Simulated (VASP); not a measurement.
Write the native input for VASP 6.6.1 that does the following.

| Property | Result |
| --- | --- |
| Task | single point |
| Functional | PBE |
| Potentials or basis | VASP PAW PBE potentials, release 64 (Se, Mg) |
| Cutoff | 600 eV |
| k mesh | 8 × 8 × 8 |
| Occupations | fermi-dirac, width 0.05 eV |
| Spin | no spin polarisation |
| Dipole correction | no |
| Further INCAR settings | ALGO = Normal; EDIFF = 1e-06; NBANDS = 11 |

The structure of MgSe lies in POSCAR:

```
MgSe
1.0
    0.0000000000      2.7789547475      2.7789547475
    2.7789547475      0.0000000000      2.7789547475
    2.7789547475      2.7789547475      0.0000000000
Se Mg
1 1
Direct
    0.5000000000      0.5000000000      0.5000000000
    0.0000000000      0.0000000000      0.0000000000
```

This cell differs from its parent crystal: volume scaled by 1.06.

The input as run:

INCAR

```
SYSTEM = MgSe
PREC = Accurate ; ENCUT = 600
EDIFF = 1E-6 ; ISMEAR = -1
SIGMA = 0.05 ; LREAL = .FALSE.
LASPH = .TRUE. ; NELM = 120
ALGO = Normal ; ISIF = 2
LWAVE = .FALSE. ; LCHARG = .FALSE.
GGA = PE ; NBANDS = 11
GGA_COMPAT = .FALSE.
```

KPOINTS

```
regular mesh
0
G
  8 8 8
  0 0 0
```

Potentials or basis: VASP PAW PBE potentials, release 64 (Se, Mg).

Command:

```console
$ cat potpaw_PBE.64/Se/POTCAR potpaw_PBE.64/Mg/POTCAR > POTCAR
$ mpirun -np 1 vasp_std > vasp.out
```

It gave:

```json
{
  "Pressure": "-1.7 GPa",
  "Band gap on the k mesh": "1.70 eV, indirect (least direct gap 2.22 eV)"
}
```

Run time: 25 s on 1 thread of Intel Xeon 8259CL, with other jobs on the host, peak memory 0.18 GiB.
